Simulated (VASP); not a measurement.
**HfC: relaxation of cell and atoms with LDA**

HfC:

```
Hf C
1.0
     0.00000    2.32500    2.32500
     2.32500    0.00000    2.32500
     2.32500    2.32500    0.00000
Hf C
1 1
Direct
  0.50000 0.50000 0.50000
  0.00000 0.00000 0.00000
```

```yaml
Program: VASP 6.6.1
Task: relaxation of cell and atoms
Functional: LDA
Potentials_or_basis: VASP PAW LDA potentials, release 64 (Hf_pv, C)
Cutoff: 600 eV
k_mesh: 10 × 10 × 10
Occupations: fermi-dirac, width 0.05 eV
Spin: no spin polarisation
Dipole_correction: no
Further_INCAR_settings: ALGO = Normal; EDIFF = 1e-07; IBRION = 2; EDIFFG = -0.05; NSW = 80; ISIF = 3
```

```json
{
  "Relaxed volume": "11.99 Å³/atom",
  "Relaxed cell": "a = 3.237 Å, b = 3.237 Å, c = 3.237 Å, α = 60.00°, β = 60.00°, γ = 60.00°",
  "Space group after relaxing (to 0.1 Å)": "Fm-3m (No. 225)",
  "Energy gained by relaxing": "22.4 meV/atom",
  "Ionic steps": "3",
  "Pressure after relaxing": "-0.3 GPa",
  "Band gap on the k mesh": "zero (bands 7 and 8 overlap by 1.43 eV)"
}
```

The path:
```csv
step,energy change (eV),largest force (eV/Å),pressure (GPa),volume (Å³)
1,0.0000,0.0000,-11.66,25.14
2,0.1157,0.0000,27.68,21.95
3,-0.0448,0.0000,-0.35,23.98
```

Final structure:
```yaml
crystal:
  lattice:
    - [0.00000, 2.28892, 2.28892]
    - [2.28892, 0.00000, 2.28892]
    - [2.28892, 2.28892, 0.00000]
  atoms:
    - { symbol: Hf, position: [0.50000, 0.50000, 0.50000] }
    - { symbol: C, position: [0.00000, 0.00000, 0.00000] }
```

Levels at points of the mesh, in eV from the Fermi level:
```
           k point  band 3  band 4  band 5  band 6  band 7  band 8  band 9  band 10  band 11
(0.00, 0.00, 0.00)  -29.20  -12.40    1.03    1.03    1.03    1.29    1.29     1.29     3.45
(0.50, 0.00, 0.00)  -29.28   -8.28   -6.36   -3.18   -3.18    5.46    5.46     5.98     6.86
(0.50, 0.50, 0.00)  -29.48  -10.47   -2.46   -2.01   -0.02   -0.02    5.50     6.99     6.99
```

Wall time 65 s on 1 thread of Intel Xeon 8481C, on a shared host, peak memory 0.16 GiB.

Caveat: spin-orbit coupling is left out, which moves the levels of the heavy elements. Zero-point motion and thermal expansion aren't in these numbers.
